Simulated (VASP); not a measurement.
# TiCo2 in VASP: notebook

TiCo2 is run at these levels: PBEsol; tasks: single point.

Program: VASP 6.6.1. These are calculated values, not measurements. Logs are shortened: lines on timing, memory, paths and dates and some standing lists are left out, and cuts for length are marked.

## 1. The cell of the first run

The structure is cubic, space group Fd-3m (No. 227). The conventional cell has a = 6.553 Å, b = 6.553 Å, c = 6.553 Å, α = 90.00°, β = 90.00°, γ = 90.00°. Ti (site symmetry -43m) has 12 Co at 2.72 Å and 4 Ti at 2.84 Å within 3.6 Å. Within 3.1 Å of Co (site symmetry -3m) lie 6 Co at 2.32 Å and 6 Ti at 2.72 Å.

## 2. Single point, PBEsol, collinear spin, ferrimagnetic start

File INCAR:

```
PREC = Accurate ; ENCUT = 520
EDIFF = 1E-6 ; ISMEAR = 0
SIGMA = 0.1 ; LREAL = F
LASPH = T ; NELM = 150
ALGO = Fast ; ISIF = 2
LWAVE = F ; LCHARG = F
ISPIN = 2 ; MAGMOM = -0.33 -0.33 0.85 0.85 0.85 0.85
LORBIT = 11 ; LMAXMIX = 4
GGA = PS ; NBANDS = 43
```

File KPOINTS:

```
regular mesh
0
Gamma
  6 6 6
```

File POSCAR:

```
TiCo2
1.0
    0.0000000000      3.2763183176      3.2763183176
    3.2763183176      0.0000000000      3.2763183176
    3.2763183176      3.2763183176      0.0000000000
Ti Co
2 4
Direct
    0.5000000000      0.5000000000      0.5000000000
    0.7500000000      0.7500000000      0.7500000000
    0.1250000000      0.1250000000      0.1250000000
    0.6250000000      0.1250000000      0.1250000000
    0.1250000000      0.1250000000      0.6250000000
    0.1250000000      0.6250000000      0.1250000000
```

Potentials or basis: VASP PAW PBE potentials, release 64 (Ti_sv, Co).

On the command line:

```
$ cat potpaw_PBE.64/Ti_sv/POTCAR potpaw_PBE.64/Co/POTCAR > POTCAR
$ mpirun -np 1 vasp_std > vasp.out
```

OUTCAR:

```text
PREC = Accurate
   ENCUT = 520
   EDIFF = 1E-6
   ISMEAR = 0
   LREAL = F
   LASPH = T
   NELM = 150
   ISIF = 2
   ISPIN = 2
   LORBIT = 11
   GGA = PS

 ion  position               nearest neighbor table
   1  0.500  0.500  0.500-   3 2.72   5 2.72   6 2.72   3 2.72   4 2.72   5 2.72   3 2.72   4 2.72
                             6 2.72   4 2.72   5 2.72   6 2.72   2 2.84   2 2.84   2 2.84   2 2.84
   2  0.750  0.750  0.750-   3 2.72   4 2.72   6 2.72   3 2.72   4 2.72   5 2.72   3 2.72   5 2.72
                             6 2.72   4 2.72   5 2.72   6 2.72   1 2.84   1 2.84   1 2.84   1 2.84
   3  0.125  0.125  0.125-   4 2.32   5 2.32   6 2.32   5 2.32   6 2.32   4 2.32   1 2.72   2 2.72
                             1 2.72   2 2.72   1 2.72   2 2.72
   4  0.625  0.125  0.125-   3 2.32   5 2.32   6 2.32   3 2.32   5 2.32   6 2.32   2 2.72   1 2.72
                             2 2.72   1 2.72   1 2.72   2 2.72
   5  0.125  0.125  0.625-   3 2.32   3 2.32   4 2.32   6 2.32   6 2.32   4 2.32   1 2.72   2 2.72
                             1 2.72   2 2.72   1 2.72   2 2.72
   6  0.125  0.625  0.125-   3 2.32   5 2.32   3 2.32   4 2.32   5 2.32   4 2.32   1 2.72   2 2.72
                             1 2.72   2 2.72   1 2.72   2 2.72

  LATTYP: Found a face centered cubic cell.
 ALAT       =     6.5526366352

  Lattice vectors:

 A1 = (   0.0000000000,   3.2763183176,   3.2763183176)
 A2 = (   3.2763183176,   0.0000000000,   3.2763183176)
 A3 = (   3.2763183176,   3.2763183176,   0.0000000000)

Analysis of symmetry for initial positions (statically):
=====================================================================
 Subroutine PRICEL returns:
 Original cell was already a primitive cell.

 Routine SETGRP: Setting up the symmetry group for a
 face centered cubic supercell.

 Subroutine GETGRP returns: Found 48 space group operations
 (whereof 24 operations were pure point group operations)
 out of a pool of 48 trial point group operations.

The static configuration has the point symmetry T_d .
 The point group associated with its full space group is O_h .

Analysis of symmetry for dynamics (positions and initial velocities):
=====================================================================
 Subroutine PRICEL returns:
 Original cell was already a primitive cell.

 Routine SETGRP: Setting up the symmetry group for a
 face centered cubic supercell.

 Subroutine GETGRP returns: Found 48 space group operations
 (whereof 24 operations were pure point group operations)
 out of a pool of 48 trial point group operations.

The dynamic configuration has the point symmetry T_d .
 The point group associated with its full space group is O_h .

Analysis of structural, dynamic, and magnetic symmetry:
[... 153 lines left out ...]
 Free energy of the ion-electron system (eV)
  ---------------------------------------------------
  ext. energy  EPLUGINS =         0.00000000
  ---------------------------------------------------
  free energy    TOTEN  =       -49.74269425 eV

  energy without entropy =      -49.69623145  energy(sigma->0) =      -49.71946285

 E-fermi :  10.6183     XC(G=0): -13.3249

 val. band max:       10.6070082875   @ k =  -0.3333   0.1667   0.0000
 cond. band min:      10.6222252852   @ k =   0.5000   0.3333   0.1667
 fundamental gap:      0.0152169977
 Fermi energy:        10.6182753907

 spin component 1

 k-point     1 :       0.0000    0.0000    0.0000
  band No.  band energies     occupation
      1     -46.2248      1.00000
      2     -46.1151      1.00000
      3     -22.6421      1.00000
      4     -22.6421      1.00000
      5     -22.6421      1.00000
      6     -22.4113      1.00000
[... 709 lines left out ...]
     41      13.1600      0.00000
     42      13.1600      0.00000
 Fermi energy:        10.6182753907

 spin component 2

 k-point     1 :       0.0000    0.0000    0.0000
  band No.  band energies     occupation
      1     -46.2316      1.00000
      2     -46.1218      1.00000
      3     -22.6490      1.00000
      4     -22.6490      1.00000
      5     -22.6490      1.00000
      6     -22.4181      1.00000
[... 709 lines left out ...]
     41      13.1608      0.00000
     42      13.1608      0.00000
 [bands above 42 left out]

------------------------ aborting loop because EDIFF is reached ----------------------------------------

  FORCE on cell =-STRESS in cart. coord.  units (eV):
  Direction    XX          YY          ZZ          XY          YZ          ZX
  --------------------------------------------------------------------------------------
  -------------------------------------------------------------------------------------
  Total       -0.2834483     -0.2834483     -0.2834483     -0.0000000     -0.0000000     -0.0000000
  in kB       -6.4564850     -6.4564850     -6.4564850     -0.0000000     -0.0000000     -0.0000000
  external PRESSURE =      -6.4564850 kB  Pullay stress =       0.0000000 kB

 VOLUME and BASIS-vectors are now :
 -----------------------------------------------------------------------------
  energy-cutoff  :      520.00
  volume of cell :       70.34
      direct lattice vectors                 reciprocal lattice vectors
     0.000000000  3.276318318  3.276318318    -0.152610324  0.152610324  0.152610324
     3.276318318  0.000000000  3.276318318     0.152610324 -0.152610324  0.152610324
     3.276318318  3.276318318  0.000000000     0.152610324  0.152610324 -0.152610324

 POSITION                                       TOTAL-FORCE (eV/Angst)
 -----------------------------------------------------------------------------------
      3.27632      3.27632      3.27632        -0.000000     -0.000000     -0.000000
      4.91448      4.91448      4.91448         0.000000      0.000000      0.000000
      0.81908      0.81908      0.81908         0.000000      0.000000      0.000000
      0.81908      2.45724      2.45724         0.000000      0.000000      0.000000
      2.45724      2.45724      0.81908         0.000000      0.000000      0.000000
      2.45724      0.81908      2.45724         0.000000      0.000000      0.000000
 -----------------------------------------------------------------------------------
    total drift:                                0.000000      0.000000      0.000000

  FREE ENERGIE OF THE ION-ELECTRON SYSTEM (eV)
  ---------------------------------------------------
  free  energy   TOTEN  =       -49.7426942523 eV

  energy  without entropy=      -49.6962314538  energy(sigma->0) =      -49.71946285

 total charge

# of ion       s       p       d       tot
------------------------------------------
    1        2.230   6.167   1.865  10.262
    2        2.230   6.167   1.865  10.262
    3        0.566   0.610   7.354   8.529
    4        0.566   0.610   7.354   8.529
    5        0.566   0.610   7.354   8.529
    6        0.566   0.610   7.354   8.529
--------------------------------------------------
tot          6.724  14.773  33.144  54.641

 magnetization (x)

# of ion       s       p       d       tot
------------------------------------------
    1       -0.000  -0.001  -0.007  -0.008
    2       -0.000  -0.001  -0.007  -0.008
    3       -0.000  -0.000   0.034   0.034
    4       -0.000  -0.000   0.034   0.034
    5       -0.000  -0.000   0.034   0.034
    6       -0.000  -0.000   0.034   0.034
--------------------------------------------------
tot         -0.000  -0.002   0.120   0.119
```

OSZICAR:

```text
N       E                     dE             d eps       ncg     rms          rms(c)
DAV:   1     0.600524983827E+03    0.60052E+03   -0.26552E+04  2752   0.186E+03
DAV:   2     0.132095405569E+02   -0.58732E+03   -0.56412E+03  2752   0.463E+02
[... 28 lines left out ...]
RMM:  31    -0.497426939007E+02   -0.45516E-06   -0.15822E-05  2627   0.171E-02    0.529E-04
RMM:  32    -0.497426943611E+02   -0.46041E-06   -0.16565E-05  2922   0.191E-02    0.599E-04
RMM:  33    -0.497426945391E+02   -0.17807E-06   -0.13630E-05  2546   0.162E-02    0.412E-04
RMM:  34    -0.497426946764E+02   -0.13722E-06   -0.13471E-05  2407   0.152E-02    0.744E-04
RMM:  35    -0.497426945366E+02    0.13980E-06   -0.10878E-05  2029   0.139E-02    0.362E-04
RMM:  36    -0.497426942523E+02    0.28429E-06   -0.95705E-06  2098   0.132E-02
   1 F= -.49742694E+02 E0= -.49719463E+02  d E =-.464628E-01  mag=     0.1142
```

Wall time 2.8 min (1 thread of Intel Xeon Platinum 8488C (Sapphire Rapids), shared host); peak memory 0.28 GiB.

What came out:

```
Free energy                                           : -49.7427 eV
Pressure                                              : -0.6 GPa
Net moment                                            : 0.11 μB per cell
Site moments                                          : Ti -0.01; Co +0.03 μB
Valence electrons inside the program's atomic spheres : Ti 10.26; Co 8.53
```

Caveat: the moments typed at the start vanished in this run; the PAW data sets were made with another functional, which shifts forces and pressure a little.

## 3. Single point, PBEsol (uniaxial strain along c: -2.0 %)

File INCAR:

```
SYSTEM = TiCo2
PREC = Accurate
ENCUT = 520
EDIFF = 1E-6
ISMEAR = 0
SIGMA = 0.1
LREAL = .FALSE.
LASPH = .TRUE.
NELM = 60
ALGO = Fast
ISIF = 2
LWAVE = .FALSE.
LCHARG = .TRUE.
GGA = PS
LELF = .TRUE.
LVHAR = .TRUE.
NBANDS = 39
```

File KPOINTS:

```
regular mesh
0
G
  10 10 10
  0 0 0
```

File POSCAR:

```
TiCo2
1.0
   -0.0409539793      3.2517459584      3.2926999377
    3.2517459584     -0.0409539793      3.2926999377
    3.2107919791      3.2107919791      0.0000000000
Ti Co
2 4
Direct
    0.4995966499      0.4995966499      0.5004058359
    0.7504033501      0.7504033501      0.7495941641
    0.1250000000      0.1250000000      0.1250000000
    0.6250000000      0.1250000000      0.1250000000
    0.1250000000      0.1250000000      0.6250000000
    0.1250000000      0.6250000000      0.1250000000
```

Potentials or basis: VASP PAW PBE potentials, release 64 (Ti_sv, Co).

On the command line:

```
$ cat potpaw_PBE.64/Ti_sv/POTCAR potpaw_PBE.64/Co/POTCAR > POTCAR
$ mpirun -np 1 vasp_std > vasp.out
```

Wall time 9.7 min (1 thread of Intel Xeon 6975P-C (Granite Rapids), shared host); peak memory 0.49 GiB.

Results (log left out):

```
Free energy            : -49.7182 eV
Pressure               : 1.8 GPa
Largest force          : 0.027 eV/Å
Band gap on the k mesh : zero (bands 30 and 31 overlap by 0.73 eV)
```

Forces on the atoms (eV/Å):
```
Ti   0.000  0.000 -0.027
Ti   0.000  0.000  0.027
Co   0.000  0.000  0.000
Co   0.000  0.000  0.000
Co   0.000  0.000  0.000
Co   0.000  0.000  0.000
```

Stress tensor (GPa, compression positive):
```
2.62 3.59 0.00
3.59 2.62 0.00
0.00 0.00 0.15
```

Levels at points of the mesh, in eV from the Fermi level:
| k point | band 27 | band 28 | band 29 | band 30 | band 31 | band 32 | band 33 | band 34 |
| --- | --- | --- | --- | --- | --- | --- | --- | --- |
| (0.00, 0.00, 0.00) | -0.67 | -0.63 | -0.61 | -0.56 | -0.50 | 0.82 | 0.84 | 0.92 |
| (0.50, 0.00, 0.00) | -0.60 | -0.40 | -0.32 | 0.12 | 0.14 | 0.58 | 0.61 | 0.90 |
| (0.50, 0.50, 0.00) | -0.62 | -0.60 | -0.50 | -0.44 | -0.11 | 0.03 | 0.87 | 0.96 |
| (0.00, 0.00, 0.50) | -0.66 | -0.42 | -0.41 | 0.11 | 0.12 | 0.53 | 0.56 | 0.83 |
| (0.50, 0.00, 0.50) | -0.61 | -0.61 | -0.56 | -0.56 | -0.02 | -0.02 | 0.94 | 0.94 |

Caveat: the cell differs from its parent crystal (uniaxial strain along c: -2.0 %); the PAW data sets were made with another functional, which shifts forces and pressure a little; the run has no spin polarisation. Spin polarisation is off, so any magnetic state and its effect on volume and gap are missing.

## 4. Single point, PBEsol (uniaxial strain along c: -1.0 %, then relaxed in part)

File INCAR:

```
PREC = Accurate
ENCUT = 520
EDIFF = 1E-6
ISMEAR = 0
SIGMA = 0.1
LREAL = F
LASPH = T
NELM = 60
ALGO = Fast
ISIF = 2
LWAVE = F
LCHARG = T
GGA = PS
LELF = T
LVHAR = T
NBANDS = 39
```

File KPOINTS:

```
regular mesh
0
Gamma
  10 10 10
```

POSCAR: that of step 3 with these lines changed.

```diff
@@ -2,5 +2,5 @@
 1.0
-   -0.0409539793      3.2517459584      3.2926999377
-    3.2517459584     -0.0409539793      3.2926999377
-    3.2107919791      3.2107919791      0.0000000000
+   -0.0206296462      3.2644825345      3.2852592110
+    3.2644825345     -0.0206296462      3.2852592110
+    3.2435551558      3.2435551558      0.0002940201
 Ti Co
```

On the command line:

```
$ cat potpaw_PBE.64/Ti_sv/POTCAR potpaw_PBE.64/Co/POTCAR > POTCAR
$ mpirun -np 1 vasp_std > vasp.out
```

Run time: 18 min. Hardware: 1 thread of Intel Xeon 6975P-C (Granite Rapids), shared host; peak memory 0.69 GiB.

Results (log left out):

```
Free energy            : -49.7388 eV
Pressure               : 0.4 GPa
Band gap on the k mesh : zero (bands 30 and 31 overlap by 0.78 eV)
```

Stress tensor (GPa, compression positive):
```
 0.82  1.77 -0.01
 1.77  0.82 -0.01
-0.01 -0.01 -0.41
```

Levels at points of the mesh, in eV from the Fermi level:
```
           k point  band 28  band 29  band 30  band 31  band 32  band 33
(0.00, 0.00, 0.00)    -0.66    -0.59    -0.57    -0.54     0.84     0.85
(0.50, 0.00, 0.00)    -0.39    -0.35     0.12     0.14     0.57     0.59
(0.50, 0.50, 0.00)    -0.57    -0.54    -0.49    -0.07     0.00     0.90
(0.00, 0.00, 0.50)    -0.40    -0.39     0.12     0.13     0.55     0.57
(0.50, 0.00, 0.50)    -0.59    -0.55    -0.55    -0.03    -0.03     0.93
(0.50, 0.50, 0.50)    -0.40    -0.39     0.12     0.13     0.55     0.57
```

Caveat: the cell differs from its parent crystal (uniaxial strain along c: -1.0 %, then relaxed in part); the PAW data sets were made with another functional, which shifts forces and pressure a little; the run has no spin polarisation. Spin polarisation is off, so any magnetic state and its effect on volume and gap are missing.

[end of part 1 of 2]
